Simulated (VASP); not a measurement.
Here is a VASP 6.6.1 calculation.

The input POSCAR:

```
ZnS
1.0
    2.6810443256      2.6810443256      0.0000000000
   -2.6810443256      2.6810443256      0.0000000000
    0.0000000000      2.6810443256      2.7105279608
Zn S
1 1
Direct
    0.7500000000      0.2500000000      0.5000000000
    0.0000000000      0.0000000000      0.0000000000
```

File INCAR.step1:

```
SYSTEM = ZnS
ALGO = Normal
EDIFF = 1E-4
ENCUT = 520
GGA = PE
ISMEAR = 0
LASPH = .True.
LCHARG = .False.
LREAL = .False.
LWAVE = .True.
NBANDS = 16
NELM = 60
PREC = Accurate
SIGMA = 0.01
```

The input INCAR.step2:

```
SYSTEM = ZnS
ALGO = Normal
EDIFF = 1E-6
ENCUT = 520
ISIF = 2
ISMEAR = 0
ISTART = 1
LASPH = .True.
LCHARG = .True.
LELF = .True.
LMIXTAU = .True.
LREAL = .False.
LVHAR = .True.
LWAVE = .False.
METAGGA = R2SCAN
NBANDS = 16
NELM = 60
PREC = Accurate
SIGMA = 0.01
```

Contents of KPOINTS:

```
k-points
0
Gamma
  8 8 8
  0 0 0
```

Potentials or basis: VASP PAW PBE potentials, release 64 (Zn, S).

Command:

```bash
$ cat potpaw_PBE.64/Zn/POTCAR potpaw_PBE.64/S/POTCAR > POTCAR
$ cp INCAR.step1 INCAR
$ mpirun -np 1 vasp_std > vasp.out
$ cp INCAR.step2 INCAR
$ mpirun -np 1 vasp_std > vasp.out
```

Q: What does it give for the pressure?

A: 0.4 GPa.

Q: Predict the band gap on the k mesh.

A: 2.72 eV.

Stress tensor (GPa, compression positive):
```
0.57 0.00 0.00
0.00 0.57 0.00
0.00 0.00 0.13
```

Caveat: the cell differs from its parent crystal (in-plane strain -0.005, then relaxed in part); the PAW data sets were made with another functional, which shifts forces and pressure a little.

Run time: the r2SCAN single point behind this (2 atoms in its input) took 1.7 min of wall time on one MPI rank of AMD EPYC 7R13 (Zen 3). The host was shared, so the time is rough.
